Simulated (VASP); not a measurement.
# KI (Pm-3m) in VASP: G0W0 quasiparticle levels with r2SCAN

Aim: the G0W0 quasiparticle levels of KI with r2SCAN.

All numbers are computed with VASP 6.6.1; they aren't measurements. Logs are shortened: lines on timing, memory, paths and dates and some standing lists are left out, and cuts for length are marked.

## (1) The cell of the first run

The structure is cubic, space group Pm-3m (No. 221). The conventional cell has a = 4.291 Å, b = 4.291 Å, c = 4.291 Å, α = 90.00°, β = 90.00°, γ = 90.00°. K (site symmetry m-3m) has 8 I at 3.72 Å and 6 K at 4.29 Å within 4.9 Å. Within 4.9 Å of I (site symmetry m-3m) lie 8 K at 3.72 Å and 6 I at 4.29 Å.

## (2) G0W0 quasiparticle levels, r2SCAN

POSCAR

```
KI
1.0
    4.2909400946      0.0000000000      0.0000000000
    0.0000000000      4.2909400946      0.0000000000
    0.0000000000      0.0000000000      4.2909400946
K I
1 1
Direct
    0.0000000000      0.0000000000      0.0000000000
    0.5000000000      0.5000000000      0.5000000000
```

INCAR.step1

```
PREC     = Accurate       # precision mode
ENCUT    = 500            # plane-wave cutoff, eV
EDIFF    = 1E-8           # SCF threshold, eV
ISMEAR   = 0              # smearing method
SIGMA    = 0.01           # smearing width, eV
LREAL    = False          # projectors in reciprocal space
LASPH    = True           # aspherical terms in the spheres
NELM     = 100            # most SCF steps
ALGO     = Normal         # electronic algorithm
LWAVE    = True           # write WAVECAR
LCHARG   = False          # write CHGCAR
METAGGA  = R2SCAN         # meta-GGA
LMIXTAU  = True
```

INCAR.step2

```
PREC     = Accurate       # precision mode
ENCUT    = 500            # plane-wave cutoff, eV
EDIFF    = 1E-8           # SCF threshold, eV
ISMEAR   = 0              # smearing method
SIGMA    = 0.01           # smearing width, eV
LREAL    = False          # projectors in reciprocal space
LASPH    = True           # aspherical terms in the spheres
NELM     = 1              # most SCF steps
ALGO     = Exact          # electronic algorithm
LWAVE    = True           # write WAVECAR
LCHARG   = False          # write CHGCAR
METAGGA  = R2SCAN         # meta-GGA
LMIXTAU  = True         
NBANDS   = 187            # bands
LOPTICS  = True           # frequency-dependent dielectric function
ISTART   = 1
```

INCAR.step3

```
PREC     = Accurate       # precision mode
ENCUT    = 500            # plane-wave cutoff, eV
EDIFF    = 1E-8           # SCF threshold, eV
ISMEAR   = 0              # smearing method
SIGMA    = 0.01           # smearing width, eV
LREAL    = False          # projectors in reciprocal space
LASPH    = True           # aspherical terms in the spheres
ALGO     = EVGW0          # electronic algorithm
LWAVE    = False          # write WAVECAR
LCHARG   = False          # write CHGCAR
METAGGA  = R2SCAN         # meta-GGA
LMIXTAU  = True         
NELMGW   = 1            
NBANDS   = 187            # bands
ENCUTGW  = 100.0          # cutoff of the response function
NOMEGA   = 96             # frequency points
PRECFOCK = Fast         
ISTART   = 1            
NBANDSGW = 16           
OMEGAMAX = 20
```

KPOINTS

```
regular mesh
0
Gamma
  4 4 4
```

Potentials or basis: VASP PAW PBE potentials, release 64 (K_sv_GW, I_GW).

The run is started by

```console
cat potpaw_PBE.64/K_sv_GW/POTCAR potpaw_PBE.64/I_GW/POTCAR > POTCAR
cp INCAR.step1 INCAR
mpirun -np 1 vasp_std > vasp.out
cp INCAR.step2 INCAR
mpirun -np 1 vasp_std > vasp.out
cp INCAR.step3 INCAR
mpirun -np 1 vasp_std > vasp.out
```

OUTCAR:

```text
PREC = Accurate
   ENCUT = 500
   EDIFF = 1E-8
   ISMEAR = 0
   LREAL = False
   LASPH = True
   METAGGA = R2SCAN
   NELMGW = 1
   ENCUTGW = 100.0
   PRECFOCK = Fast
   ISTART = 1

 ion  position               nearest neighbor table
   1  0.000  0.000  0.000-
   2  0.500  0.500  0.500-

  LATTYP: Found a simple cubic cell.
 ALAT       =     4.2909400946

  Lattice vectors:

 A1 = (   4.2909400946,   0.0000000000,   0.0000000000)
 A2 = (   0.0000000000,   4.2909400946,   0.0000000000)
 A3 = (   0.0000000000,   0.0000000000,   4.2909400946)

Analysis of symmetry for initial positions (statically):
=====================================================================
 Subroutine PRICEL returns:
 Original cell was already a primitive cell.

 Routine SETGRP: Setting up the symmetry group for a
 simple cubic supercell.

 Subroutine GETGRP returns: Found 48 space group operations
 (whereof 48 operations were pure point group operations)
 out of a pool of 48 trial point group operations.

The static configuration has the point symmetry O_h .

Analysis of symmetry for dynamics (positions and initial velocities):
=====================================================================
 Subroutine PRICEL returns:
 Original cell was already a primitive cell.

 Routine SETGRP: Setting up the symmetry group for a
 simple cubic supercell.

 Subroutine GETGRP returns: Found 48 space group operations
 (whereof 48 operations were pure point group operations)
 out of a pool of 48 trial point group operations.

The dynamic configuration has the point symmetry O_h .

 Subroutine INISYM returns: Found 48 space group operations
 (whereof 48 operations are pure point group operations),
 and found     1 'primitive' translations

----------------------------------------------------------------------------------------

                                     Primitive cell

  volume of cell :      79.0055

  direct lattice vectors                    reciprocal lattice vectors
     4.290940095  0.000000000  0.000000000     0.233049164  0.000000000  0.000000000
     0.000000000  4.290940095  0.000000000     0.000000000  0.233049164  0.000000000
     0.000000000  0.000000000  4.290940095     0.000000000  0.000000000  0.233049164

  length of vectors
     4.290940095  4.290940095  4.290940095     0.233049164  0.233049164  0.233049164

  position of ions in fractional coordinates (direct lattice)
     0.000000000  0.000000000  0.000000000
     0.500000000  0.500000000  0.500000000

  ion indices of the primitive-cell ions
   primitive index   ion index
                 1           1
                 2           2

----------------------------------------------------------------------------------------

 KPOINTS: regular mesh

Automatic generation of k-mesh.
 Grid dimensions read from file:
 generate k-points for:    4    4    4

 Generating k-lattice:

  Cartesian coordinates                     Fractional coordinates (reciprocal lattice)
     0.058262291  0.000000000  0.000000000     0.250000000  0.000000000  0.000000000
     0.000000000  0.058262291  0.000000000     0.000000000  0.250000000  0.000000000
     0.000000000  0.000000000  0.058262291     0.000000000  0.000000000  0.250000000

  Length of vectors
     0.058262291  0.058262291  0.058262291

  Shift w.r.t. Gamma in fractional coordinates (k-lattice)
     0.000000000  0.000000000  0.000000000

 Subroutine IBZKPT returns following result:
 ===========================================

 Found     10 irreducible k-points:

 Following reciprocal coordinates:
            Coordinates               Weight
  0.000000  0.000000  0.000000      1.000000
  0.250000  0.000000  0.000000      6.000000
  0.500000  0.000000  0.000000      3.000000
  0.250000  0.250000  0.000000     12.000000
  0.500000  0.250000  0.000000     12.000000
  0.500000  0.500000  0.000000      3.000000
  0.250000  0.250000  0.250000      8.000000
  0.500000  0.250000  0.250000     12.000000
  0.500000  0.500000  0.250000      6.000000
  0.500000  0.500000  0.500000      1.000000
   k-points           NKPTS =     10   k-points in BZ     NKDIM =     64   number of bands    NBANDS=    187
   number of dos      NEDOS =    301   number of ions     NIONS =      2
   total plane-waves  NPLWV =  32768
   dimension x,y,z NGX =    32 NGY =   32 NGZ =   32
   dimension x,y,z NGXF=    64 NGYF=   64 NGZF=   64
   ions per type =               1   1
   NGX,Y,Z   is equivalent  to a cutoff of  12.40, 12.40, 12.40 a.u.
   NGXF,Y,Z  is equivalent  to a cutoff of  24.80, 24.80, 24.80 a.u.
 SYSTEM =  unknown system
   PREC   = accura    normal or accurate (medium, high low for compatibility)
   ISTART =      1    job   : 0-new  1-cont  2-samecut
   ICHARG =      0    charge: 1-file 2-atom 10-const
   ISPIN  =      1    spin polarized calculation?
   LNONCOLLINEAR =      F non collinear calculations
   LSORBIT =      F    spin-orbit coupling
   LASPH  =      T    aspherical Exc in radial PAW
   ENCUT  =  500.0 eV  36.75 Ry    6.06 a.u.   7.82  7.82  7.82*2*pi/ulx,y,z
   NELM   =     60;   NELMIN=  2; NELMDL=  0     # of ELM steps
   EDIFF  = 0.1E-07   stopping-criterion for ELM
   LREAL  =      F    real-space projection
   EDIFFG = 0.1E-06   stopping-criterion for IOM
   NSW    =      0    number of steps for IOM
   IBRION =     -1    ionic relax: 0-MD 1-quasi-New 2-CG
   NFREE  =      0    steps in history (QN), initial steepest desc. (CG)
   ISIF   =      0    stress and relaxation
   ISYM   =      3    0-nonsym 1-usesym 2-fastsym
   POTIM  = 0.5000    time-step for ionic-motion
   TEBEG  =    0.0;   TEEND  =   0.0 temperature during run
   PSTRESS=    0.0 pullay stress
   NELECT =      16.0000    total number of electrons
   NUPDOWN=      -1.0000    fix difference up-down
   EMIN   =  10.00;   EMAX   =-10.00  energy-range for DOS
   EFERMI =   0.00;   METHOD = LEGACY
   ISMEAR =     0;   SIGMA  =   0.01  broadening in eV -4-tet -1-fermi 0-gaus
   EFERMI_NEDOS =   21; number of points for ismear=-14 and -15
   IALGO  =     38    algorithm
   IMIX   =      4    mixing-type and parameters
     AMIX     =   0.40;   BMIX     =  1.00
     AMIX_MAG =   1.60;   BMIX_MAG =  1.00
  volume/ion in A,a.u.               =      39.50       266.58
  Fermi-wavevector in a.u.,A,eV,Ry     =   0.961381  1.816747 12.575241  0.924254
  Thomas-Fermi vector in A             =   2.090748
   LORBIT       =      0    0 simple, 1 ext, 2 COOP (PROOUT), +10 PAW based schemes
   METAGGA = R2SCAN    functional components
   LHFCALC =     T    Hartree Fock is set to
   PRECFOCK=fast      Normal, Fast or Accurate (Low or Medium for compatibility)
   ENCUT4O =  -1.0   cutoff for four orbital integrals eV
   NKREDX  =     1    reduce k-point grid by
   NKREDY  =     1    reduce k-point grid by
   NKREDZ  =     1    reduce k-point grid by
   AEXX    =    1.0000 exact exchange contribution
   HFSCREEN=    0.0000 screening length (either q_TF or 0.3 A-1)
   HFSCREENC=   0.0000 screening length for correlation (either q_TF or 0.3 A-1)
   ENCUTFOCK=  -1.0 apply spherical cutoff to Coloumb kernel
   IVDW    =     0    specifies the selected vdW correction
   LEPSILON=     F    determine dielectric tensor
   LRPA    =     F    only Hartree local field effects (RPA)
   LRPAFORCE           =     F    calculate RPA forces
   ENCUTGW             = 100.0    cutoff for response function in eV
   ENCUTGWSOFT         =  80.0    soft cutoff for Coulomb kernel in GW response function in eV
   ENCUTLF             =  -1.0    cutoff for local field effects
   NELMGW              =     1    number of iterations in solving QP/BSE equation
   NELMHF              =     1    number of iterations in the inner HF iteration
   NKREDLFX            =     1    NKREDLFY  =   1   NKREDLFZ  =   1
 non-spin polarized calculation
 Gauss-broadening in eV      SIGMA  =   0.01
  energy-cutoff  :      500.00
  volume of cell :       79.01
 maximum number of plane-waves:      2022
 NGX is ok and might be reduce to    32
   NGX = 15   NGY = 15   NGZ = 15
 maximum number of plane-waves:       191
 NGX is ok and might be reduce to    14

 QP shifts <psi_nk| G(iteration)W_0 |psi_nk>: iteration 1
 for sc-GW calculations column KS-energies equals QP-energies in previous step
 and V_xc(KS)=  KS-energies - (<T + V_ion + V_H > + <T+V_H+V_ion>^1  + <V_x>^1)

 k-point   1 :       0.0000    0.0000    0.0000
  band No.  KS-energies  QP-energies   sigma(KS)   V_xc(KS)     V^pw_x(r,r')   Z            occupation Imag(sigma)

      1     -28.9293     -29.9291     -21.5150     -19.8957     -30.7185       0.6174       2.0000       0.3696
      2     -11.6060     -14.0299     -21.4758     -18.4412     -24.6745       0.7988       2.0000       0.0719
      3     -11.6060     -14.0299     -21.4758     -18.4412     -24.6745       0.7988       2.0000       0.0719
      4     -11.6060     -14.0299     -21.4758     -18.4412     -24.6745       0.7988       2.0000       0.0719
      5      -9.8690     -10.5209     -13.5344     -12.6107     -18.8774       0.7057       2.0000       1.2044
      6       1.2505       0.0233     -12.9262     -11.3946     -14.1826       0.8012       2.0000       0.0371
[... 8 lines left out ...]
     15      12.7720      14.3971      -8.2972     -10.3160      -4.6024       0.8050       0.0000      -0.0837
     16      12.7720      14.3971      -8.2972     -10.3160      -4.6024       0.8050       0.0000      -0.0837

 k-point   2 :       0.2500    0.0000    0.0000
  band No.  KS-energies  QP-energies   sigma(KS)   V_xc(KS)     V^pw_x(r,r')   Z            occupation Imag(sigma)

      1     -28.9271     -29.9271     -21.5180     -19.8996     -30.7218       0.6179       2.0000       0.3698
      2     -11.6919     -14.0637     -21.1123     -18.1223     -24.4011       0.7932       2.0000       0.1246
      3     -11.6002     -14.0229     -21.4869     -18.4543     -24.6847       0.7989       2.0000       0.0697
      4     -11.6002     -14.0229     -21.4869     -18.4543     -24.6847       0.7989       2.0000       0.0697
      5      -9.7087     -10.4044     -13.9162     -12.9574     -19.1306       0.7256       2.0000       1.1484
      6       0.1221      -1.2257     -12.0931     -10.3995     -13.4967       0.7959       2.0000       0.0439
[... 8 lines left out ...]
     15      11.0430      12.0113      -7.0178      -8.2085      -3.4932       0.8132       0.0000      -0.0653
     16      12.6667      13.6010      -7.7023      -8.8832      -3.8896       0.7912       0.0000      -0.1037

 k-point   3 :       0.5000    0.0000    0.0000
  band No.  KS-energies  QP-energies   sigma(KS)   V_xc(KS)     V^pw_x(r,r')   Z            occupation Imag(sigma)

      1     -28.9248     -29.9257     -21.5209     -19.9034     -30.7249       0.6188       2.0000       0.3700
      2     -11.7697     -14.1238     -20.8422     -17.8806     -24.1955       0.7949       2.0000       0.1612
      3     -11.5944     -14.0169     -21.4977     -18.4675     -24.6947       0.7994       2.0000       0.0675
      4     -11.5944     -14.0169     -21.4977     -18.4675     -24.6947       0.7994       2.0000       0.0675
      5      -9.5485     -10.2682     -14.2250     -13.2442     -19.3280       0.7338       2.0000       1.0844
      6      -0.6864      -2.1172     -11.7648      -9.9460     -13.3795       0.7867       2.0000       0.0559
[... 114 lines left out ...]
      1     -28.9185     -29.9225     -21.5310     -19.9139     -30.7337       0.6209       2.0000       0.3711
      2     -11.6776     -14.0952     -21.3384     -18.2949     -24.5398       0.7943       2.0000       0.0752
      3     -11.6776     -14.0952     -21.3384     -18.2949     -24.5398       0.7943       2.0000       0.0752
      4     -11.6276     -14.0445     -21.4348     -18.4014     -24.6324       0.7968       2.0000       0.0681
      5      -9.4035     -10.0407     -13.7729     -12.9420     -18.9902       0.7669       2.0000       1.1465
      6      -0.0982      -1.4608     -12.2928     -10.5721     -13.8245       0.7919       2.0000       0.0493
[... 8 lines left out ...]
     15      11.9101      13.8445      -8.6566     -11.0444      -4.9597       0.8101       0.0000      -0.0739
     16      12.1217      14.6983      -9.5183     -12.6760      -5.8673       0.8159       0.0000      -0.0744

 k-point  10 :       0.5000    0.5000    0.5000
  band No.  KS-energies  QP-energies   sigma(KS)   V_xc(KS)     V^pw_x(r,r')   Z            occupation Imag(sigma)

      1     -28.9165     -29.9210     -21.5345     -19.9173     -30.7365       0.6211       2.0000       0.3713
      2     -11.6683     -14.0797     -21.3580     -18.3197     -24.5564       0.7937       2.0000       0.0692
      3     -11.6683     -14.0797     -21.3580     -18.3197     -24.5564       0.7937       2.0000       0.0692
      4     -11.6683     -14.0797     -21.3580     -18.3197     -24.5564       0.7937       2.0000       0.0692
      5      -9.3071      -9.9355     -13.8319     -13.0135     -19.0166       0.7678       2.0000       1.1266
      6      -0.0670      -1.4223     -12.2276     -10.5182     -13.7403       0.7929       2.0000       0.0490
[... 8 lines left out ...]
     15      11.8260      12.0511      -6.4631      -6.7462      -2.4753       0.7947       0.0000      -0.0925
     16      12.1693      14.7693      -9.5834     -12.7751      -5.9219       0.8146       0.0000      -0.0771
```

It took 18 min on 1 thread of Intel Xeon 8259CL, shared host; peak memory 1.1 GiB.

Results:

| Property | Result |
| --- | --- |
| Quasiparticle gap | 5.55 eV |
| Least direct quasiparticle gap | 5.95 eV |
| Band gap of the starting levels on the mesh | 4.03 eV |
| Least direct gap of the starting levels on the mesh | 4.40 eV |

Caveat: the k points lie up to 0.37 Å⁻¹ apart; bands, screening cutoff and mesh are small and nothing is extrapolated, so the quasiparticle values aren't converged; the structure was generated, so it needn't be the stable form of KI; spin-orbit coupling is left out, which moves the levels of the heavy elements.
